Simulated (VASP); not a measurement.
## Ag2O: single point with PBE

Crystal: Ag2O.

```xyz
6
Lattice="4.8121 0.0000 0.0000 0.0000 4.8121 0.0000 0.0000 0.0000 4.8121" Properties=species:S:1:pos:R:3 pbc="T T T"
Ag    1.2030    1.2030    1.2030
Ag    1.2030    3.6091    3.6091
Ag    3.6091    3.6091    1.2030
Ag    3.6091    1.2030    3.6091
O     0.0000    0.0000    0.0000
O     2.4061    2.4061    2.4061
```

```json
{"Program": "VASP 6.6.1", "Task": "single point", "Functional": "PBE", "Potentials or basis": "VASP PAW PBE potentials, release 64 (Ag, O)", "Cutoff": "600 eV", "k mesh": "4 × 4 × 4", "Occupations": "fermi-dirac, width 0.02 eV", "Spin": "no spin polarisation"}
```

* Pressure: -0.1 GPa
* Band gap on the k mesh: zero (filled and empty bands touch)

Levels at points of the mesh, in eV from the Fermi level:
```csv
k point,band 24,band 25,band 26,band 27,band 28,band 29,band 30,band 31,band 32,band 33
"(0.00, 0.00, 0.00)",-2.52,-2.52,-0.06,-0.02,-0.02,-0.02,2.22,2.22,7.01,7.01
"(0.50, 0.00, 0.00)",-2.43,-1.50,-1.50,-0.44,-0.44,2.01,2.01,4.78,4.78,6.71
"(0.50, 0.50, 0.00)",-1.86,-1.51,-1.51,-0.77,-0.77,2.11,2.11,3.68,3.68,6.67
"(0.50, 0.50, 0.50)",-2.60,-1.74,-0.66,-0.66,-0.66,2.72,2.72,2.72,4.71,4.71
```

Run time: 45 s on 1 thread of Intel(R) Xeon(R) 6975P-C (Granite Rapids), with other jobs on the host, peak memory 0.24 GiB.

Caveat: semilocal functionals underestimate gaps, and a narrow one can read as zero.
